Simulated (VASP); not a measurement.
Input of a VASP 6.6.1 run:

File INCAR:

```
SYSTEM = MgO
ALGO     = Normal         ! electronic algorithm
EDIFF    = 1E-6           ! SCF threshold, eV
ENCUT    = 600            ! plane-wave cutoff, eV
GGA      = PE             ! functional
GGA_COMPAT= .False.      
ISIF     = 2              ! what is computed and relaxed
ISMEAR   = 0              ! smearing method
LASPH    = .True.         ! aspherical terms in the spheres
LCHARG   = .False.        ! write CHGCAR
LREAL    = .False.        ! projectors in reciprocal space
LWAVE    = .False.        ! write WAVECAR
NBANDS   = 46             ! bands
NELM     = 120            ! most SCF steps
PREC     = Accurate       ! precision mode
SIGMA    = 0.01           ! smearing width, eV
```

Contents of KPOINTS:

```
k-points
0
Gamma
  2 2 2
  0 0 0
```

Contents of POSCAR:

```
MgO
1.0
    0.0000000000      4.2535896556     -4.2535896556
    4.2535896556      4.2535896556      0.0000000000
    4.2535896556      0.0000000000     -4.2535896556
Mg O
8 8
Direct
    0.5000000000      0.5000000000      0.0000000000
    0.5000000000      0.0000000000      0.0000000000
    1.0000000000      0.5000000000      0.0000000000
    1.0000000000      0.0000000000      0.0000000000
    0.5000000000      0.5000000000      0.5000000000
    0.5000000000      0.0000000000      0.5000000000
    1.0000000000      0.5000000000      0.5000000000
    1.0000000000      0.0000000000      0.5000000000
    0.2500000000      0.7500000000      0.2500000000
    0.2500000000      0.2500000000      0.2500000000
    0.7500000000      0.7500000000      0.2500000000
    0.7500000000      0.2500000000      0.2500000000
    0.2500000000      0.7500000000      0.7500000000
    0.2500000000      0.2500000000      0.7500000000
    0.7500000000      0.7500000000      0.7500000000
    0.7500000000      0.2500000000      0.7500000000
```

Potentials or basis: VASP PAW PBE potentials, release 64 (Mg, O).

Run with:

```console
$ cat potpaw_PBE.64/Mg/POTCAR potpaw_PBE.64/O/POTCAR > POTCAR
$ mpirun -np 1 vasp_std > vasp.out
```

Task: What does it give for the pressure?

Result: -0.9 GPa.

Task: Estimate the band gap on the k mesh.

Result: 4.44 eV.

Caveat: the k points lie up to 0.64 Å⁻¹ apart.

The PBE single point behind this (16 atoms in its input) took 77 s of wall time on one MPI rank of AMD EPYC 7571. The host was shared with other jobs.
